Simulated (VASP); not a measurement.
# TeWSe in VASP: single point with PBEsol

Aim: the single point of TeWSe with PBEsol.

Program: VASP 6.6.1. These are calculated values, not measurements. Logs are shortened: lines on timing, memory, paths and dates and some standing lists are left out, and cuts for length are marked.

### 1 The cell of the first run

The cell holds a slab with vacuum, 3 atoms: a = 3.436 Å, b = 3.436 Å, c = 25.700 Å, α = 90.00°, β = 90.00°, γ = 120.00°.

### 2 Single point, PBEsol

INCAR

```
SYSTEM = TeWSe
  ALGO = Normal
  DIPOL = 0.5 0.5 0.633
  EDIFF = 1E-6
  ENCUT = 400
  GGA = PS
  GGA_COMPAT = .FALSE.
  IDIPOL = 3
  ISIF = 2
  ISMEAR = 0
  LASPH = .TRUE.
  LCHARG = .TRUE.
  LDIPOL = .TRUE.
  LELF = .TRUE.
  LREAL = .FALSE.
  LVACPOTAV = .TRUE.
  LVHAR = .TRUE.
  LWAVE = .FALSE.
  NBANDS = 20
  NELM = 120
  NELMDL = -8
  PREC = Accurate
  SIGMA = 0.04
```

KPOINTS

```
k-points
0
G
  12 12 1
  0 0 0
```

POSCAR

```
TeWSe
1.0
    3.4360708733      0.0000000000      0.0000000000
   -1.7180354366      2.9757246655      0.0000000000
    0.0000000000      0.0000000000     25.7000000000
Se W Te
1 1 1
Direct
    0.3333333333      0.6666666667      0.5678121470
    0.6666666667      0.3333333333      0.6301590860
    0.3333333333      0.6666666667      0.7019290253
```

Potentials or basis: VASP PAW PBE potentials, release 64 (Se, W_sv, Te).

Command:

```sh
$ cat potpaw_PBE.64/Se/POTCAR potpaw_PBE.64/W_sv/POTCAR potpaw_PBE.64/Te/POTCAR > POTCAR
$ mpirun -np 1 vasp_std > vasp.out
```

OUTCAR:

```text
SYSTEM = TeWSe
   EDIFF = 1E-6
   ENCUT = 400
   GGA = PS
   ISIF = 2
   ISMEAR = 0
   LASPH = .TRUE.
   LREAL = .FALSE.
   NELM = 120
   NELMDL = -8
   PREC = Accurate

 ion  position               nearest neighbor table
   1  0.333  0.667  0.568-   2 2.55   2 2.55   2 2.55
   2  0.667  0.333  0.630-   1 2.55   1 2.55   1 2.55   3 2.71   3 2.71   3 2.71
   3  0.333  0.667  0.702-   2 2.71   2 2.71   2 2.71

  LATTYP: Found a hexagonal cell.
 ALAT       =     3.4360708733
 C/A-ratio  =     7.4794731970

  Lattice vectors:

 A1 = (   3.4360708733,   0.0000000000,   0.0000000000)
 A2 = (  -1.7180354366,   2.9757246655,   0.0000000000)
 A3 = (   0.0000000000,   0.0000000000,  25.7000000000)

Analysis of symmetry for initial positions (statically):
=====================================================================
 Subroutine PRICEL returns:
 Original cell was already a primitive cell.

 Routine SETGRP: Setting up the symmetry group for a
 hexagonal supercell.

 Subroutine GETGRP returns: Found  6 space group operations
 (whereof  6 operations were pure point group operations)
 out of a pool of 24 trial point group operations.

The static configuration has the point symmetry C_3v.

Analysis of symmetry for dynamics (positions and initial velocities):
=====================================================================
 Subroutine PRICEL returns:
 Original cell was already a primitive cell.

 Routine SETGRP: Setting up the symmetry group for a
 hexagonal supercell.

 Subroutine GETGRP returns: Found  6 space group operations
 (whereof  6 operations were pure point group operations)
 out of a pool of 24 trial point group operations.

The dynamic configuration has the point symmetry C_3v.

 Subroutine INISYM returns: Found  6 space group operations
 (whereof  6 operations are pure point group operations),
 and found     1 'primitive' translations

----------------------------------------------------------------------------------------

                                     Primitive cell

  volume of cell :     262.7774

  direct lattice vectors                    reciprocal lattice vectors
     3.436070873  0.000000000  0.000000000     0.291030085  0.168026298  0.000000000
    -1.718035437  2.975724666  0.000000000     0.000000000  0.336052596  0.000000000
     0.000000000  0.000000000 25.700000000     0.000000000  0.000000000  0.038910506

  length of vectors
     3.436070873  3.436070873 25.700000000     0.336052596  0.336052596  0.038910506

  position of ions in fractional coordinates (direct lattice)
     0.333333333  0.666666667  0.567812147
     0.666666667  0.333333333  0.630159086
     0.333333333  0.666666667  0.701929025

  ion indices of the primitive-cell ions
   primitive index   ion index
                 1           1
                 2           2
                 3           3

----------------------------------------------------------------------------------------

 KPOINTS: k-points

Automatic generation of k-mesh.
 Grid dimensions read from file:
 generate k-points for:   12   12    1

 Generating k-lattice:

  Cartesian coordinates                     Fractional coordinates (reciprocal lattice)
     0.024252507  0.014002192  0.000000000     0.083333333  0.000000000  0.000000000
     0.000000000  0.028004383  0.000000000     0.000000000  0.083333333  0.000000000
     0.000000000  0.000000000  0.038910506     0.000000000  0.000000000  1.000000000

  Length of vectors
     0.028004383  0.028004383  0.038910506

  Shift w.r.t. Gamma in fractional coordinates (k-lattice)
     0.000000000  0.000000000  0.000000000

 Subroutine IBZKPT returns following result:
 ===========================================

 Found     19 irreducible k-points:

 Following reciprocal coordinates:
            Coordinates               Weight
  0.000000  0.000000  0.000000      1.000000
  0.083333 -0.000000  0.000000      6.000000
  0.166667 -0.000000  0.000000      6.000000
  0.250000  0.000000  0.000000      6.000000
  0.333333 -0.000000  0.000000      6.000000
  0.416667 -0.000000  0.000000      6.000000
[... 11 lines left out ...]
  0.333333  0.250000  0.000000     12.000000
  0.333333  0.333333  0.000000      2.000000
   k-points           NKPTS =     19   k-points in BZ     NKDIM =     19   number of bands    NBANDS=     20
   number of dos      NEDOS =    301   number of ions     NIONS =      3
   total plane-waves  NPLWV =  96768
   dimension x,y,z NGX =    24 NGY =   24 NGZ =  168
   dimension x,y,z NGXF=    48 NGYF=   48 NGZF=  336
   ions per type =               1   1   1
   NGX,Y,Z   is equivalent  to a cutoff of  11.61, 11.61, 10.87 a.u.
   NGXF,Y,Z  is equivalent  to a cutoff of  23.22, 23.22, 21.73 a.u.
 SYSTEM =  TeWSe
   PREC   = accura    normal or accurate (medium, high low for compatibility)
   ISTART =      0    job   : 0-new  1-cont  2-samecut
   ICHARG =      2    charge: 1-file 2-atom 10-const
   ISPIN  =      1    spin polarized calculation?
   LNONCOLLINEAR =      F non collinear calculations
   LSORBIT =      F    spin-orbit coupling
   LASPH  =      T    aspherical Exc in radial PAW
   ENCUT  =  400.0 eV  29.40 Ry    5.42 a.u.   5.60  5.60 41.91*2*pi/ulx,y,z
   NELM   =    120;   NELMIN=  2; NELMDL= -8     # of ELM steps
   EDIFF  = 0.1E-05   stopping-criterion for ELM
   LREAL  =      F    real-space projection
[... 7 lines left out ...]
   TEBEG  =    0.0;   TEEND  =   0.0 temperature during run
   PSTRESS=    0.0 pullay stress
   NELECT =      26.0000    total number of electrons
   NUPDOWN=      -1.0000    fix difference up-down
   EMIN   =  10.00;   EMAX   =-10.00  energy-range for DOS
   EFERMI =   0.00;   METHOD = LEGACY
   ISMEAR =     0;   SIGMA  =   0.04  broadening in eV -4-tet -1-fermi 0-gaus
   EFERMI_NEDOS =   21; number of points for ismear=-14 and -15
   IALGO  =     38    algorithm
   IMIX   =      4    mixing-type and parameters
     AMIX     =   0.40;   BMIX     =  1.00
     AMIX_MAG =   1.60;   BMIX_MAG =  1.00
  volume/ion in A,a.u.               =      87.59       591.10
  Fermi-wavevector in a.u.,A,eV,Ry     =   0.757187  1.430876  7.800662  0.573333
  Thomas-Fermi vector in A             =   1.855477
   LORBIT       =      0    0 simple, 1 ext, 2 COOP (PROOUT), +10 PAW based schemes
   GGA     = PS    functional components
   LHFCALC =     F    Hartree Fock is set to
   AEXX    =    0.0000 exact exchange contribution
   IVDW    =     0    specifies the selected vdW correction
   LEPSILON=     F    determine dielectric tensor
   LRPA    =     F    only Hartree local field effects (RPA)
 non-spin polarized calculation
 Gauss-broadening in eV      SIGMA  =   0.04
  energy-cutoff  :      400.00
  volume of cell :      262.78
 maximum number of plane-waves:      4847
 NGX is ok and might be reduce to    24
   NGX = 11   NGY = 11   NGZ = 83

 dipolmoment           0.000000      0.000000      0.000005 electrons x Angstroem

 number of electron      26.0000000 magnetization

 dipolmoment           0.000000      0.000000     -0.036542 electrons x Angstroem

 Free energy of the ion-electron system (eV)
  ---------------------------------------------------
  ext. energy  EPLUGINS =         0.00000000
  ---------------------------------------------------
  free energy    TOTEN  =       -22.02992787 eV

  energy without entropy =      -22.02992787  energy(sigma->0) =      -22.02992787

 E-fermi :  -1.6392     XC(G=0):  -3.1978

 val. band max:       -1.9827182436   @ k =   0.3333   0.3333   0.0000
 cond. band min:      -0.6848879311   @ k =   0.3333   0.3333   0.0000
 fundamental gap:      1.2978303125
 Fermi energy:        -1.6392214577

 k-point     1 :       0.0000    0.0000    0.0000
  band No.  band energies     occupation
      1     -75.8649      2.00000
      2     -40.0864      2.00000
      3     -40.0167      2.00000
      4     -40.0167      2.00000
      5     -16.0148      2.00000
      6     -14.4616      2.00000
[... 12 lines left out ...]
     19       2.8069      0.00000
     20       3.0881      0.00000

 k-point     2 :       0.0833   -0.0000    0.0000
  band No.  band energies     occupation
      1     -75.8645      2.00000
      2     -40.0844      2.00000
      3     -40.0265      2.00000
      4     -40.0190      2.00000
      5     -15.9270      2.00000
      6     -14.3911      2.00000
[... 12 lines left out ...]
     19       3.0609      0.00000
     20       3.2089      0.00000

 k-point     3 :       0.1667   -0.0000    0.0000
  band No.  band energies     occupation
      1     -75.8635      2.00000
      2     -40.0792      2.00000
      3     -40.0534      2.00000
      4     -40.0254      2.00000
      5     -15.6799      2.00000
      6     -14.1806      2.00000
[... 12 lines left out ...]
     19       3.4895      0.00000
     20       3.5631      0.00000

 k-point     4 :       0.2500    0.0000    0.0000
  band No.  band energies     occupation
      1     -75.8622      2.00000
      2     -40.0899      2.00000
      3     -40.0719      2.00000
      4     -40.0340      2.00000
      5     -15.3255      2.00000
      6     -13.8363      2.00000
[... 12 lines left out ...]
     19       3.9768      0.00000
     20       4.1305      0.00000

 k-point     5 :       0.3333   -0.0000    0.0000
  band No.  band energies     occupation
      1     -75.8608      2.00000
      2     -40.1261      2.00000
      3     -40.0647      2.00000
      4     -40.0427      2.00000
      5     -14.9514      2.00000
      6     -13.3863      2.00000
[... 12 lines left out ...]
     19       3.9537      0.00000
     20       4.5576      0.00000
[... 238 lines left out ...]
      6     -12.5825      2.00000
[... 12 lines left out ...]
     19       5.2295      0.00000
     20       5.7286      0.00000

 k-point    17 :       0.2500    0.2500    0.0000
  band No.  band energies     occupation
      1     -75.8595      2.00000
      2     -40.1354      2.00000
      3     -40.0785      2.00000
      4     -40.0575      2.00000
      5     -14.5708      2.00000
      6     -12.7860      2.00000
[... 12 lines left out ...]
     19       4.8967      0.00000
     20       5.1490      0.00000

 k-point    18 :       0.3333    0.2500    0.0000
  band No.  band energies     occupation
      1     -75.8590      2.00000
      2     -40.1373      2.00000
      3     -40.0929      2.00000
      4     -40.0549      2.00000
      5     -14.4265      2.00000
      6     -12.4960      2.00000
[... 12 lines left out ...]
     19       4.3922      0.00000
     20       5.7969      0.00000

 k-point    19 :       0.3333    0.3333    0.0000
  band No.  band energies     occupation
      1     -75.8588      2.00000
      2     -40.1267      2.00000
      3     -40.1097      2.00000
      4     -40.0539      2.00000
      5     -14.3748      2.00000
      6     -12.3867      2.00000
[... 12 lines left out ...]
     19       3.7864      0.00000
     20       6.2204      0.00000

------------------------ aborting loop because EDIFF is reached ----------------------------------------

  FORCE on cell =-STRESS in cart. coord.  units (eV):
  Direction    XX          YY          ZZ          XY          YZ          ZX
  --------------------------------------------------------------------------------------
  -------------------------------------------------------------------------------------
  Total       -1.2069006     -1.2069006      0.0574288     -0.0000000      0.0000000     -0.0000000
  in kB       -7.3585817     -7.3585817      0.3501487     -0.0000000      0.0000000     -0.0000000
  external PRESSURE =      -4.7890049 kB  Pullay stress =       0.0000000 kB

 VOLUME and BASIS-vectors are now :
 -----------------------------------------------------------------------------
  energy-cutoff  :      400.00
  volume of cell :      262.78
      direct lattice vectors                 reciprocal lattice vectors
     3.436070873  0.000000000  0.000000000     0.291030085  0.168026298  0.000000000
    -1.718035437  2.975724666  0.000000000     0.000000000  0.336052596  0.000000000
     0.000000000  0.000000000 25.700000000     0.000000000  0.000000000  0.038910506

 POSITION                                       TOTAL-FORCE (eV/Angst)
 -----------------------------------------------------------------------------------
     -0.00000      1.98382     14.59277        -0.000000      0.000000      0.003702
      1.71804      0.99191     16.19509         0.000000      0.000000     -0.050570
     -0.00000      1.98382     18.03958        -0.000000      0.000000      0.046868
 -----------------------------------------------------------------------------------
    total drift:                               -0.000000      0.000000     -0.000088

  FREE ENERGIE OF THE ION-ELECTRON SYSTEM (eV)
  ---------------------------------------------------
  free  energy   TOTEN  =       -22.0299278652 eV

  energy  without entropy=      -22.0299278652  energy(sigma->0) =      -22.02992787

 vacuum level on the upper side and lower side of the slab         2.748         3.395
```

It took 2.5 min on 1 thread of Intel Xeon 8481C, shared host; peak memory 0.34 GiB.

Results:

```
Free energy            : -22.0299 eV
Largest force          : 0.051 eV/Å
Band gap on the k mesh : 1.30 eV
```

Forces in eV/Å, atoms in the order of the input:
```
Se   0.000  0.000  0.004
W    0.000  0.000 -0.051
Te   0.000  0.000  0.047
```

Levels at points of the mesh, in eV from the valence-band top:
```
           k point  band 10  band 11  band 12  band 13  band 14  band 15  band 16  band 17
(0.00, 0.00, 0.00)    -2.11    -0.91    -0.91    -0.11     2.88     2.88     3.67     3.67
(0.50, 0.00, 0.00)    -2.77    -1.84    -0.86    -0.64     2.07     2.32     3.18     4.10
```

Caveat: the PAW data sets were made with another functional, which shifts forces and pressure a little; spin-orbit coupling is left out, which moves the levels of the heavy elements.
